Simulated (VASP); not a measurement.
# As5S (P-6m2) in VASP: relaxation of cell and atoms with PBE

Aim: the relaxation of cell and atoms of As5S with PBE.

All numbers are computed with VASP 6.6.1; they aren't measurements. Logs are shortened: lines on timing, memory, paths and dates and some standing lists are left out, and cuts for length are marked.

### Step 1. The cell of the first run

Symmetry: P-6m2, No. 187, hexagonal system. The conventional cell has a = 3.593 Å, b = 3.593 Å, c = 17.044 Å, α = 90.00°, β = 90.00°, γ = 120.00°. As (site symmetry 3m) has 3 S at 3.25 Å and 9 As at 3.59 to 3.67 Å within 4.3 Å. As (site symmetry 3m) has 12 As at 3.59 to 3.67 Å within 4.7 Å. Within 4.7 Å of As (site symmetry -6m2) lie 12 As at 3.59 to 3.65 Å. Within 4.3 Å of S (site symmetry -6m2) lie 6 As at 3.25 Å and 6 S at 3.59 Å.

The cell was generated, and may not be a known phase.

### Step 2. Relaxation of cell and atoms, PBE

Contents of INCAR:

```
  PREC = Accurate
  ENCUT = 510
  EDIFF = 1E-7
  ISMEAR = 0
  SIGMA = 0.1
  LREAL = F
  LASPH = T
  NELM = 120
  ALGO = Normal
  ISIF = 3
  LWAVE = F
  LCHARG = F
  GGA = PE
  IBRION = 2
  NSW = 90
  EDIFFG = -0.04
  GGA_COMPAT = F
  NELMIN = 4
```

Contents of KPOINTS:

```
Automatic mesh
0
Gamma
  6 6 1
```

Contents of POSCAR:

```
As5S
1.0
    3.5934648200      0.0000000000      0.0000000000
   -1.7967324100      3.1120318200      0.0000000000
    0.0000000000      0.0000000000     17.0444010300
As S
5 1
Direct
    0.6666666700      0.3333333300      0.8533704300
    0.0000000000      0.0000000000      0.6760535800
    0.6666666700      0.3333333300      0.5000000000
    0.0000000000      0.0000000000      0.3239464200
    0.6666666700      0.3333333300      0.1466295700
    0.0000000000      0.0000000000      0.0000000000
```

Potentials or basis: VASP PAW PBE potentials, release 64 (As_d, S).

On the command line:

```sh
$ cat potpaw_PBE.64/As_d/POTCAR potpaw_PBE.64/S/POTCAR > POTCAR
$ mpirun -np 1 vasp_std > vasp.out
```

OUTCAR:

```text
PREC = Accurate
   ENCUT = 510
   EDIFF = 1E-7
   ISMEAR = 0
   LREAL = F
   LASPH = T
   NELM = 120
   ISIF = 3
   GGA = PE
   IBRION = 2
   NSW = 90
   EDIFFG = -0.04
   NELMIN = 4

 ion  position               nearest neighbor table
   1  0.667  0.333  0.853-
   2  0.000  0.000  0.676-
   3  0.667  0.333  0.500-
   4  0.000  0.000  0.324-
   5  0.667  0.333  0.147-
   6  0.000  0.000  0.000-

  LATTYP: Found a hexagonal cell.
 ALAT       =     3.5934648200
 C/A-ratio  =     4.7431662431

  Lattice vectors:

 A1 = (   3.5934648200,   0.0000000000,   0.0000000000)
 A2 = (  -1.7967324100,   3.1120318200,   0.0000000000)
 A3 = (   0.0000000000,   0.0000000000,  17.0444010300)

Analysis of symmetry for initial positions (statically):
=====================================================================
 Subroutine PRICEL returns:
 Original cell was already a primitive cell.

 Routine SETGRP: Setting up the symmetry group for a
 hexagonal supercell.

 Subroutine GETGRP returns: Found 12 space group operations
 (whereof 12 operations were pure point group operations)
 out of a pool of 24 trial point group operations.

The static configuration has the point symmetry D_3h.

Analysis of symmetry for dynamics (positions and initial velocities):
=====================================================================
 Subroutine PRICEL returns:
 Original cell was already a primitive cell.

 Routine SETGRP: Setting up the symmetry group for a
 hexagonal supercell.

 Subroutine GETGRP returns: Found 12 space group operations
 (whereof 12 operations were pure point group operations)
 out of a pool of 24 trial point group operations.

The dynamic configuration has the point symmetry D_3h.

 Subroutine INISYM returns: Found 12 space group operations
 (whereof 12 operations are pure point group operations),
 and found     1 'primitive' translations

----------------------------------------------------------------------------------------

                                     Primitive cell

  volume of cell :     190.6071

  direct lattice vectors                    reciprocal lattice vectors
     3.593464820  0.000000000  0.000000000     0.278282953  0.160666738  0.000000000
    -1.796732410  3.112031820  0.000000000     0.000000000  0.321333475  0.000000000
     0.000000000  0.000000000 17.044401030     0.000000000  0.000000000  0.058670293

  length of vectors
     3.593464820  3.593464819 17.044401030     0.321333475  0.321333475  0.058670293

  position of ions in fractional coordinates (direct lattice)
     0.666666670  0.333333330  0.853370430
     0.000000000  0.000000000  0.676053580
[... 50 lines left out ...]
   number of dos      NEDOS =    301   number of ions     NIONS =      6
   total plane-waves  NPLWV =  98784
   dimension x,y,z NGX =    28 NGY =   28 NGZ =  126
   dimension x,y,z NGXF=    56 NGYF=   56 NGZF=  252
   ions per type =               5   1
   NGX,Y,Z   is equivalent  to a cutoff of  12.95, 12.95, 12.29 a.u.
   NGXF,Y,Z  is equivalent  to a cutoff of  25.91, 25.91, 24.58 a.u.
 SYSTEM =  unknown system
   PREC   = accura    normal or accurate (medium, high low for compatibility)
   ISTART =      0    job   : 0-new  1-cont  2-samecut
   ICHARG =      2    charge: 1-file 2-atom 10-const
   ISPIN  =      1    spin polarized calculation?
   LNONCOLLINEAR =      F non collinear calculations
   LSORBIT =      F    spin-orbit coupling
   LASPH  =      T    aspherical Exc in radial PAW
   ENCUT  =  510.0 eV  37.48 Ry    6.12 a.u.   6.62  6.62 31.39*2*pi/ulx,y,z
   NELM   =    120;   NELMIN=  4; NELMDL= -5     # of ELM steps
   EDIFF  = 0.1E-06   stopping-criterion for ELM
   LREAL  =      F    real-space projection
   EDIFFG = -.4E-01   stopping-criterion for IOM
   NSW    =     90    number of steps for IOM
   IBRION =      2    ionic relax: 0-MD 1-quasi-New 2-CG
   NFREE  =      1    steps in history (QN), initial steepest desc. (CG)
   ISIF   =      3    stress and relaxation
   ISYM   =      2    0-nonsym 1-usesym 2-fastsym
   POTIM  = 0.5000    time-step for ionic-motion
   TEBEG  =    0.0;   TEEND  =   0.0 temperature during run
   PSTRESS=    0.0 pullay stress
   NELECT =      81.0000    total number of electrons
   NUPDOWN=      -1.0000    fix difference up-down
   EMIN   =  10.00;   EMAX   =-10.00  energy-range for DOS
   EFERMI =   0.00;   METHOD = LEGACY
   ISMEAR =     0;   SIGMA  =   0.10  broadening in eV -4-tet -1-fermi 0-gaus
   EFERMI_NEDOS =   21; number of points for ismear=-14 and -15
   IALGO  =     38    algorithm
   IMIX   =      4    mixing-type and parameters
     AMIX     =   0.40;   BMIX     =  1.00
     AMIX_MAG =   1.60;   BMIX_MAG =  1.00
  volume/ion in A,a.u.               =      31.77       214.38
  Fermi-wavevector in a.u.,A,eV,Ry     =   1.230807  2.325889 20.611288  1.514887
  Thomas-Fermi vector in A             =   2.365642
   LORBIT       =      0    0 simple, 1 ext, 2 COOP (PROOUT), +10 PAW based schemes
   GGA     = PE    functional components
   LHFCALC =     F    Hartree Fock is set to
   AEXX    =    0.0000 exact exchange contribution
   IVDW    =     0    specifies the selected vdW correction
   LEPSILON=     F    determine dielectric tensor
   LRPA    =     F    only Hartree local field effects (RPA)
 conjugate gradient relaxation of ions
 non-spin polarized calculation
 Gauss-broadening in eV      SIGMA  =   0.10
  energy-cutoff  :      510.00
  volume of cell :      190.61
 maximum number of plane-waves:      5043
 NGX is ok and might be reduce to    28

--------------------------------------- Ionic step        1  -------------------------------------------

 number of electron      80.9999970 magnetization

 Free energy of the ion-electron system (eV)
  ---------------------------------------------------
  ext. energy  EPLUGINS =         0.00000000
  ---------------------------------------------------
  free energy    TOTEN  =       -18.93734054 eV

  energy without entropy =      -18.88874660  energy(sigma->0) =      -18.91304357

 E-fermi :   0.5707     XC(G=0):  -8.9327

 val. band max:        0.5074823584   @ k =   0.1667   0.0000   0.0000
 cond. band min:       0.6051594496   @ k =   0.1667   0.0000   0.0000
 fundamental gap:      0.0976770912
 Fermi energy:         0.5706901474
[... 835 lines left out ...]
     47       6.8594      0.00000
     48       7.0433      0.00000

[... ionic steps 4 to 33 ...]

--------------------------------------- Ionic step       34  -------------------------------------------

 number of electron      81.0000016 magnetization

------------------------ aborting loop because EDIFF is reached ----------------------------------------
[... 75 lines left out ...]
--------------------------------------- Ionic step       36  -------------------------------------------

 number of electron      81.0000022 magnetization

 Free energy of the ion-electron system (eV)
  ---------------------------------------------------
  ext. energy  EPLUGINS =         0.00000000
  ---------------------------------------------------
  free energy    TOTEN  =       -24.44614134 eV

  energy without entropy =      -24.44437185  energy(sigma->0) =      -24.44525659

 E-fermi :   4.1727     XC(G=0): -10.7601

 val. band max:        4.0108911512   @ k =   0.1667   0.1667   0.0000
 cond. band min:       4.3301943260   @ k =   0.1667   0.1667   0.0000
 fundamental gap:      0.3193031748
 Fermi energy:         4.1727236084
[... 388 lines left out ...]
  FREE ENERGIE OF THE ION-ELECTRON SYSTEM (eV)
  ---------------------------------------------------
  free  energy   TOTEN  =       -24.4461413352 eV

  energy  without entropy=      -24.4443718514  energy(sigma->0) =      -24.44525659

 reached required accuracy - stopping structural energy minimisation
```

CONTCAR:

```text
As5S
   1.00000000000000
     3.0465656534202918   -0.0000000000000001   -0.0000000000000000
    -1.5232828267101459    2.6384032492891767    0.0000000000000000
    -0.0000000000000000    0.0000000000000000   15.3644644958551968
  As              S
     5     1
Direct
     0.6666666699999979    0.3333333300000021    0.8771000073295226
     0.0000000000000000    0.0000000000000000    0.6495201345631233
     0.6666666699999979    0.3333333300000021    0.5000000000000000
     0.0000000000000000    0.0000000000000000    0.3504798654368770
     0.6666666699999979    0.3333333300000021    0.1228999926704772
     0.0000000000000000    0.0000000000000000    0.0000000000000000

  0.00000000E+00  0.00000000E+00  0.00000000E+00
  0.00000000E+00  0.00000000E+00  0.00000000E+00
  0.00000000E+00  0.00000000E+00  0.00000000E+00
  0.00000000E+00  0.00000000E+00  0.00000000E+00
  0.00000000E+00  0.00000000E+00  0.00000000E+00
  0.00000000E+00  0.00000000E+00  0.00000000E+00
```

Wall time 41 min (1 thread of Intel Xeon Platinum 8375C at 2.90GHz (Ice Lake), shared host); peak memory 0.34 GiB.

Results:

```
Free energy                           : -24.4461 eV
Relaxed volume                        : 20.58 Å³/atom
Relaxed cell                          : a = 3.047 Å, b = 3.047 Å, c = 15.364 Å, α = 90.00°, β = 90.00°, γ = 120.00°
Space group after relaxing (to 0.1 Å) : P-6m2 (No. 187)
Energy gained by relaxing             : 918.1 meV/atom
Ionic steps                           : 36
Pressure after relaxing               : 0.0 GPa
Largest force after relaxing          : 0.023 eV/Å
Band gap on the k mesh                : zero (an odd number of electrons rules out a gap without spin polarisation)
```

Forces on the atoms (eV/Å):
```
As   0.000  0.000 -0.009
As   0.000  0.000 -0.023
As   0.000  0.000  0.000
As   0.000  0.000  0.023
As   0.000  0.000  0.009
S    0.000  0.000  0.000
```

Stress tensor (GPa, compression positive):
```
 0.08  0.00  0.00
 0.00  0.08  0.00
 0.00  0.00 -0.03
```

Step by step:
| step | energy change (eV) | largest force (eV/Å) | pressure (GPa) | volume (Å³) |
| --- | --- | --- | --- | --- |
| 1 | 0.0000 | 0.7393 | -13.16 | 190.61 |
| 2 | -4.9325 | 0.4482 | -7.49 | 127.29 |
| 3 | -5.3001 | 0.2295 | -1.12 | 114.72 |
| 4 | -5.3059 | 0.1893 | 0.31 | 112.75 |
| 5 | -5.3116 | 0.2318 | 0.38 | 112.82 |
| 6 | -5.3309 | 0.3935 | 0.58 | 113.01 |
| 7 | -5.3662 | 0.2025 | 1.04 | 113.38 |
| 8 | -5.3684 | 0.1983 | 1.06 | 113.46 |
| 9 | -5.3742 | 0.1865 | 0.97 | 113.71 |
| 10 | -5.3826 | 0.1802 | 0.89 | 114.20 |
| 11 | -5.4001 | 0.2078 | 0.65 | 115.20 |
| 12 | -5.4205 | 0.2364 | 0.72 | 117.20 |
| 13 | -5.4213 | 0.1591 | 0.67 | 116.76 |
| 14 | -5.4214 | 0.1573 | 0.66 | 116.88 |
| 15 | -5.4241 | 0.1637 | 0.39 | 117.34 |
| 16 | -5.4275 | 0.1785 | -0.25 | 118.35 |
| 17 | -5.4279 | 0.1838 | -0.48 | 118.76 |
| 18 | -5.4311 | 0.1761 | -0.44 | 118.80 |
| 19 | -5.4389 | 0.1422 | -0.36 | 118.93 |
| 20 | -5.4439 | 0.1968 | -0.20 | 119.19 |
| 21 | -5.4499 | 0.2111 | 0.05 | 118.96 |
| 22 | -5.4687 | 0.1520 | 1.26 | 118.27 |
| 23 | -5.4001 | 0.4038 | 4.46 | 116.90 |
| 24 | -5.4700 | 0.0785 | 1.68 | 118.05 |
| 25 | -5.4714 | 0.0575 | 1.76 | 118.13 |
| 26 | -5.4730 | 0.0640 | 1.90 | 118.38 |
| 27 | -5.4768 | 0.0614 | 1.69 | 118.71 |
| 28 | -5.4863 | 0.0529 | 1.16 | 119.69 |
| 29 | -5.4964 | 0.1279 | 0.14 | 121.67 |
| 30 | -5.4974 | 0.1636 | -0.24 | 122.48 |
| 31 | -5.4991 | 0.1630 | -0.21 | 122.50 |
| 32 | -5.5030 | 0.1612 | -0.11 | 122.57 |
| 33 | -5.5053 | 0.1601 | 0.08 | 122.68 |
| 34 | -5.5072 | 0.0871 | 0.21 | 122.81 |
| 35 | -5.5080 | 0.0129 | 0.37 | 122.98 |
| 36 | -5.5088 | 0.0225 | 0.04 | 123.50 |

Final structure:
```
CELL_PARAMETERS angstrom
3.04657 0.00000 0.00000
-1.52328 2.63840 0.00000
0.00000 0.00000 15.36446
ATOMIC_POSITIONS crystal
As 0.66667 0.33333 0.87710
As 0.00000 0.00000 0.64952
As 0.66667 0.33333 0.50000
As 0.00000 0.00000 0.35048
As 0.66667 0.33333 0.12290
S 0.00000 0.00000 0.00000
```

Levels at points of the mesh, in eV from the Fermi level:
```
           k point  band 37  band 38  band 39  band 40  band 41  band 42  band 43  band 44
(0.00, 0.00, 0.00)     0.65     2.35     3.60     3.60     4.00     4.00     4.16     4.16
(0.50, 0.00, 0.00)    -3.41    -2.67    -1.90    -0.77     0.38     0.42     1.16     1.19
```

Caveat: the k points lie up to 0.41 Å⁻¹ apart in the final cell, too coarse for converged energies and pressures of a metal; the volume moved by over 15 % at a fixed basis, so the end points are rough; this functional lacks dispersion, which binds layers or chains, so the pressure and a relaxed spacing across them are unreliable; an odd number of electrons without spin polarisation forces a metal; a magnetic or distorted state may lie lower.

The gap in the log of VASP goes by the Fermi energy; the results here count the filled bands.